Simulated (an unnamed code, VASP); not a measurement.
# Two plane-wave programs on MgSnO4

INCAR

```
SYSTEM = MgSnO4
ALGO = Normal ; EDIFF = 1E-6
EDIFFG = -0.01 ; ENCUT = 600
GGA = PE ; IBRION = 2
ISIF = 3 ; ISMEAR = 0
LASPH = .TRUE. ; LCHARG = .FALSE.
LREAL = .FALSE. ; LWAVE = .FALSE.
NELM = 80 ; NSW = 100
PREC = Accurate ; SIGMA = 0.1
```

File KPOINTS:

```
k-points
0
G
  12 12 6
  0 0 0
```

Contents of POSCAR:

```
MgSnO4
1.0
    3.6234057470      0.0000000000      0.0000000000
   -1.8117028735      3.1379614251      0.0000000000
    0.0000000000      0.0000000000      6.0035434514
Mg Sn O
1 1 4
Direct
    0.0000000000      0.0000000000      0.5000000000
    0.0000000000      0.0000000000      0.0000000000
    0.6666666667      0.3333333333      0.2635644113
    0.3333333333      0.6666666667      0.7364355887
    0.3333333333      0.6666666667      0.2635644113
    0.6666666667      0.3333333333      0.7364355887
```

Input for the unnamed code:

```yaml
crystal:
  lattice:
    - [3.623405747, 0.0, 0.0]
    - [-1.8117028735, 3.1379614251, 0.0]
    - [0.0, 0.0, 6.0035434514]
  atoms:
    - { symbol: Mg, position: [0.0, 0.0, 0.5] }
    - { symbol: Sn, position: [0.0, 0.0, 0.0] }
    - { symbol: O, position: [0.6666666667, 0.3333333333, 0.2635644113] }
    - { symbol: O, position: [0.3333333333, 0.6666666667, 0.7364355887] }
    - { symbol: O, position: [0.3333333333, 0.6666666667, 0.2635644113] }
    - { symbol: O, position: [0.6666666667, 0.3333333333, 0.7364355887] }
basis:
  ecutwfc: 420
kpoints:
  mp_grid: { grid: [12, 12, 6] }
hamiltonian:
  xc: pbe
scf:
  occupations: { method: gaussian, width: 0.1 }
output:
  forces: true
  stress: true
  eigenvalues: true
relax:
  adjacent_minimum: "off"
  f_tol: 0.01
  max_steps: 80
  cell: { stress_tol: 0.05 }
```

Change from the starting cell: species swapped into the MgAlB4 type (P6/mmm, No. 191).

Alike in both runs: task relaxation of cell and atoms; functional PBE; k mesh 12 × 12 × 6; occupations gaussian, width 0.1 eV; no spin polarisation.

|  | VASP | unnamed code |
| --- | --- | --- |
| version | VASP 6.6.1 | unnamed code |
| potentials or method | VASP PAW PBE potentials, release 64 (Mg, Sn_d, O) | scalar-relativistic, plane waves, PAW |
| plane-wave cutoff (eV) | 600 | 420 |
| valence electrons in the cell | 40 | 48 |

|  | VASP | unnamed code | unnamed code less VASP |
| --- | --- | --- | --- |
| gap on the k mesh at the Fermi level, each at its own relaxed structure (eV) | none | none | - |
| relaxed volume (Å³/atom) | 11.16 | 11.20 | +0.048 |
| relaxed length of the cell vector where the two differ most in proportion (Å) | 5.891 | 5.902 | +0.0107 |

A gap of «none» marks a metal or a gap that the smearing closes. VASP's potentials hold 40 valence electrons a cell and the unnamed code's 48, so a difference there can come from the potentials and not from the codes.

How long it took:

|  | unnamed code | VASP |
| --- | --- | --- |
| wall time | 175 s | not given |
| run on | 1 thread | 1 core |
| processor | Intel Xeon at 2.5 GHz (Skylake/Cascade Lake) | AMD EPYC 9R45 (Zen 5) |
| launch command | `dft run input.yaml --threads 1 --pin off --max-ram 2560MiB --backend cpu --events-out ev --progress --plain --runs-dir out` | `mpirun -np 1 vasp_std > vasp.out` |

Each run was timed once on a host shared with other jobs, which can slow it. The unnamed code's time covers its whole relaxation, of 8 steps. The unnamed code was a development build.
